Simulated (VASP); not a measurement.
**Ti4C: single point with PBE**

Ti4C, a slab with vacuum:

```xyz
5
Lattice="2.9076 0.0000 0.0000 0.0000 4.1120 0.0000 0.0000 0.0000 19.6538" Properties=species:S:1:pos:R:3 pbc="T T T"
Ti    1.4538    2.0560    4.0000
Ti    0.0000    0.0000    5.4538
Ti    1.4538    2.0560    6.7600
Ti    0.0000    0.0000    8.1538
C     0.9692    0.4112    9.5477
```

```
Program             : VASP 6.6.1
Task                : single point
Functional          : PBE
Potentials or basis : VASP PAW PBE potentials, release 64 (Ti_sv, C)
Cutoff              : 520 eV
k mesh              : 9 × 7 × 1
Occupations         : gaussian, width 0.1 eV
Spin                : no spin polarisation
```

```json
{
  "Largest force": "2.643 eV/Å",
  "Band gap on the k mesh": "zero (bands 26 and 27 overlap by 0.26 eV)"
}
```

Forces in eV/Å, atoms in the order of the input:
```
Ti   0.014 -0.001  0.339
Ti  -0.244  0.032 -0.365
Ti   0.267 -0.251 -0.448
Ti  -2.591 -0.334  0.403
C    2.554  0.554  0.072
```

Levels at points of the mesh, in eV from the Fermi level:
```
           k point  band 22  band 23  band 24  band 25  band 26  band 27  band 28  band 29  band 30  band 31
(0.00, 0.00, 0.00)    -1.42    -1.04    -0.52    -0.14    -0.09     0.32     0.38     0.77     0.98     1.11
```

It took 4.8 min on 1 thread of AMD EPYC 9R45 96-Core Processor (Zen 5), on a shared host, peak memory 0.42 GiB.
